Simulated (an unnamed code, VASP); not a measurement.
## Ag2ClF in VASP and in the unnamed code

Contents of INCAR:

```
SYSTEM = Ag2ClF
PREC = Accurate
ENCUT = 700
EDIFF = 1E-6
ISMEAR = -1
SIGMA = 0.02
LREAL = .FALSE.
LASPH = .TRUE.
NELM = 120
ALGO = Normal
ISIF = 2
LWAVE = .FALSE.
LCHARG = .FALSE.
GGA = PE
NBANDS = 34
GGA_COMPAT = .FALSE.
```

File KPOINTS:

```
Automatic mesh
0
G
  6 6 6
  0 0 0
```

File POSCAR:

```
Ag2ClF
1.0
    1.9721726379      1.1386344033      5.8183171252
   -1.9721726379      1.1386344033      5.8183171252
    0.0000000000     -2.2772688067      5.8183171252
F Cl Ag
1 1 2
Direct
    1.0000000000      0.0000000000      0.0000000000
    0.5000000000      0.5000000000      0.5000000000
    0.2619753844      0.2619753844      0.2619753844
    0.7380246156      0.7380246156      0.7380246156
```

Input for the unnamed code:

```yaml
crystal:
  lattice:
    - [1.9721726379, 1.1386344033, 5.8183171252]
    - [-1.9721726379, 1.1386344033, 5.8183171252]
    - [0.0, -2.2772688067, 5.8183171252]
  atoms:
    - { symbol: F, position: [1.0, 0.0, 0.0] }
    - { symbol: Cl, position: [0.5, 0.5, 0.5] }
    - { symbol: Ag, position: [0.2619753844, 0.2619753844, 0.2619753844] }
    - { symbol: Ag, position: [0.7380246156, 0.7380246156, 0.7380246156] }
kpoints:
  mp_grid: { grid: [6, 6, 6] }
hamiltonian:
  xc: pbe
scf:
  occupations: { method: fermi_dirac, width: 0.02 }
  n_extra_bands: 5
output:
  forces: true
  stress: true
  eigenvalues: true
```

Alike in both runs: task single point; functional PBE; k mesh 6 × 6 × 6; occupations fermi-dirac, width 0.02 eV; no spin polarisation.

|  | VASP | unnamed code |
| --- | --- | --- |
| version | VASP 6.6.1 | unnamed code |
| potentials or method | VASP PAW PBE potentials, release 64 (F, Cl, Ag_sv_GW) | plane waves, PAW |
| plane-wave cutoff (eV) | 700 | 420 |
| valence electrons in the cell | 52 | 52 |

|  | VASP | unnamed code | unnamed code less VASP |
| --- | --- | --- | --- |
| pressure (GPa) | -2.7 | -2.5 | +0.15 |
| traceless stress, the component that is largest in VASP (GPa) | 0.29 | 0.28 | -0.005 |
| rms of the force components (eV/Å) | 0.012 | 0.010 | -0.0017 |

Atom by atom the forces differ by 0.002 eV/Å (rms over components). The functional is the same, so the differences come from potentials, cutoffs and numerics.

Time and hardware:

- unnamed code: 1.5 s of wall time on 2 threads of an Arm Neoverse V2, started by `dft run input.yaml --threads 2 --pin off --max-ram 2764MiB --backend cpu --events-out ev --progress --plain --runs-dir out`.

Each time is that of a single run on a host shared with other jobs, which can slow it. A time includes anything else that the run computed. The unnamed code was a development build. These times show the scale of the cost.
